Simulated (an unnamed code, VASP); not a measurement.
One calculation of Ag, two programs

File POSCAR:

```
Ag
1.0
    0.0000000000      1.9818070000      2.0737465000
    1.9818070000      0.0000000000      2.0737465000
    1.9818070000      1.9818070000      0.0000000000
Ag
1
Direct
    0.0000000000      0.0000000000      0.0000000000
```

INCAR.step1

```
ALGO = Normal
EDIFF = 1E-4
ENCUT = 520
GGA = PE
ISMEAR = 0
LASPH = T
LCHARG = F
LREAL = F
LWAVE = T
NBANDS = 12
NELM = 100
PREC = Accurate
SIGMA = 0.15
```

File INCAR.step2:

```
ALGO = Normal
EDIFF = 1E-6
ENCUT = 520
ISIF = 2
ISMEAR = 0
ISTART = 1
LASPH = T
LCHARG = F
LMIXTAU = T
LREAL = F
LWAVE = F
METAGGA = R2SCAN
NBANDS = 12
NELM = 100
PREC = Accurate
SIGMA = 0.15
```

File KPOINTS:

```
k-points
0
Gamma
  20 20 20
```

Input for the unnamed code:

```yaml
crystal:
  lattice:
    - [0.0, 1.981807, 2.0737465]
    - [1.981807, 0.0, 2.0737465]
    - [1.981807, 1.981807, 0.0]
  atoms:
    - { symbol: Ag, position: [0.0, 0.0, 0.0] }
basis:
  ecutwfc: 500
kpoints:
  mp_grid: { grid: [20, 20, 20] }
hamiltonian:
  xc: r2scan
scf:
  occupations: { method: gaussian, width: 0.15 }
output:
  forces: true
  stress: true
  eigenvalues: true
```

Change from the starting cell: strain -0.030 along x and y, +0.015 along z, atoms carried along.

Alike in both runs: task single point; functional r2SCAN; k mesh 20 × 20 × 20; occupations gaussian, width 0.15 eV; no spin polarisation.

|  | VASP | unnamed code |
| --- | --- | --- |
| version | VASP 6.6.1 | unnamed code |
| potentials or method | VASP PAW PBE potentials, release 64 (Ag) | scalar-relativistic, plane waves, PAW |
| plane-wave cutoff (eV) | 520 | 500 |
| valence electrons in the cell | 11 | 19 |

```tsv
	VASP	unnamed code	unnamed code less VASP
gap on the k mesh at the Fermi level (eV)	none	none	-
pressure (GPa)	7.6	7.4	-0.25
traceless stress, the component that is largest in VASP (GPa)	-1.63	-1.60	+0.027
```

VASP's potentials were made for PBE, not for r2SCAN. A gap of «none» marks a metal or a gap that the smearing closes. VASP's potentials hold 11 valence electrons a cell and the unnamed code's 19, so a difference there can come from the potentials and not from the codes.

How long it took:

- unnamed code: 13 s of wall time on 1 thread of an Intel Xeon Platinum 8488C (Sapphire Rapids), started by `dft run input.yaml --threads 1 --pin off --max-ram 2560MiB --backend cpu --events-out ev --progress --plain --runs-dir out`.

Each run was timed once on a shared host, so it is rough. A time includes anything else that the run computed. The unnamed code was a development build.
